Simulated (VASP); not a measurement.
Wanted: the native input for a VASP 6.6.1 run.

```yaml
Task: single point
Functional: PBE
Potentials_or_basis: VASP PAW PBE potentials, release 64 (Cd, F)
Cutoff: 600 eV
k_mesh: 4 × 4 × 4
Occupations: gaussian, width 0.01 eV
Spin: no spin polarisation
Dipole_correction: no
Further_INCAR_settings: ALGO = Normal; EDIFF = 1e-06; NBANDS = 20
```

The structure of CdF2 lies in POSCAR:

```
CdF2
1.0
    3.8098910000      0.0000000000      0.0000000000
    1.9049455000      3.2994623916      0.0000000000
    1.9049455000      1.0998207972      3.1107629752
Cd F
1 2
Direct
    0.0000000000      0.0000000000      0.0000000000
    0.2500000000      0.2500000000      0.2500000000
    0.7500000000      0.7500000000      0.7500000000
```

The input as run:

INCAR

```
SYSTEM = CdF2
  ALGO = Normal
  EDIFF = 1E-6
  ENCUT = 600
  GGA = PE
  GGA_COMPAT = .FALSE.
  ISIF = 2
  ISMEAR = 0
  LASPH = .TRUE.
  LCHARG = .FALSE.
  LREAL = .FALSE.
  LWAVE = .FALSE.
  NBANDS = 20
  NELM = 120
  PREC = Accurate
  SIGMA = 0.01
```

KPOINTS

```
k-points
0
G
  4 4 4
  0 0 0
```

Potentials or basis: VASP PAW PBE potentials, release 64 (Cd, F).

Launch:

```sh
$ cat potpaw_PBE.64/Cd/POTCAR potpaw_PBE.64/F/POTCAR > POTCAR
$ mpirun -np 1 vasp_std > vasp.out
```

It gave:

* Pressure: 6.0 GPa
* Band gap on the k mesh: 3.07 eV (least direct gap 3.57 eV)

Caveat: the k points lie up to 0.50 Å⁻¹ apart.

It took 15 s on 1 thread of Intel(R) Xeon(R) Processor (Emerald Rapids) (shared host), peak memory 0.16 GiB.
